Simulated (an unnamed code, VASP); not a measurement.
## Li2O: VASP beside the unnamed code

```
Li O
1.0
     0.00000    2.31291    2.31291
     2.31291    0.00000    2.31291
     2.31291    2.31291    0.00000
Li O
2 1
Direct
  0.23850 0.26150 0.23850
  0.73850 0.76150 0.73850
  0.00998 0.99002 0.00998
```

Change from the starting cell: mode 5 frozen in at -0.053 Å and mode 6 at +0.000 Å (largest displacements).

Alike in both runs: task single point; functional PBE; k mesh 8 × 8 × 8; occupations gaussian, width 0.05 eV; no spin polarisation.

|  | VASP | unnamed code |
| --- | --- | --- |
| version | VASP 6.6.1 | unnamed code |
| potentials or method | VASP PAW PBE potentials, release 64 (Li_sv, O), cutoff 750 eV | scalar-relativistic, plane waves, PAW |
| valence electrons in the cell | 12 | 12 |

The unnamed code gave:

```
gap on the k mesh at the Fermi level (eV)                     : 4.96
least direct gap on the mesh (eV)                             : 5.21
pressure (GPa)                                                : 0.5
traceless stress, the component that is largest in VASP (GPa) : -0.25
rms of the force components (eV/Å)                            : 0.197
```

Question: Estimate VASP's values.

Answer: gap on the k mesh at the Fermi level (eV): 4.94; least direct gap on the mesh (eV): 5.21; pressure (GPa): 0.2; traceless stress, the component that is largest in VASP (GPa): -0.27; rms of the force components (eV/Å): 0.204.

Atom by atom the forces differ by 0.007 eV/Å (rms over components).

Run times:

- unnamed code: 1.5 s of wall time on 1 thread of an Arm Neoverse V2, started by `dft run input.yaml --threads 1 --pin off --max-ram 2048MiB --backend cpu --events-out ev --progress --plain --runs-dir out`.

Each time is that of a single run on a shared host, so it is rough. A run may also have computed things that aren't shown. The unnamed code was a development build. These times show the scale of the cost.
